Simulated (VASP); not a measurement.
**MgSi3N2: single point with PBE**

Crystal: MgSi3N2.

```
CELL_PARAMETERS angstrom
0.00000 2.84755 6.05741
3.12890 0.00000 6.05741
3.12890 2.84755 0.00000
ATOMIC_POSITIONS crystal
Mg 0.00000 0.00000 0.00000
Si 0.31459 0.31459 0.68541
Si 0.68541 0.68541 0.31459
Si 0.50000 0.50000 0.50000
N 0.00000 0.50000 0.50000
N 0.50000 0.00000 0.00000
```

The cell was generated, and may not be a known phase.

| Quantity | Value |
| --- | --- |
| Program | VASP 6.6.1 |
| Task | single point |
| Functional | PBE |
| Potentials or basis | VASP PAW PBE potentials, release 64 (Mg, Si, N) |
| Cutoff | 520 eV |
| k mesh | 6 × 6 × 6 |
| Occupations | gaussian, width 0.1 eV |
| Spin | no spin polarisation |

The pressure is 0.1 GPa and the band gap on the k mesh is zero (bands 12 and 13 overlap by 0.65 eV).

Stress tensor (GPa, compression positive):
```
-0.09  0.00  0.00
 0.00  0.28  0.00
 0.00  0.00  0.06
```

Levels at points of the mesh, in eV from the Fermi level:
```tsv
k point	band 10	band 11	band 12	band 13	band 14	band 15
(0.00, 0.00, 0.00)	-1.82	-0.82	-0.43	-0.27	0.31	1.02
(0.50, 0.00, 0.00)	-3.00	-1.87	0.03	1.06	1.73	3.11
(0.50, 0.50, 0.00)	-1.70	-1.44	-0.74	0.06	1.87	2.37
(0.50, 0.00, 0.50)	-2.49	-1.98	-1.20	0.10	2.68	3.10
(0.00, 0.50, 0.50)	-2.13	-1.19	-0.69	-0.62	0.13	1.38
```

It took 83 s on 1 thread of Intel(R) Xeon(R) 6975P-C (Granite Rapids), with other jobs on the host, peak memory 0.32 GiB.
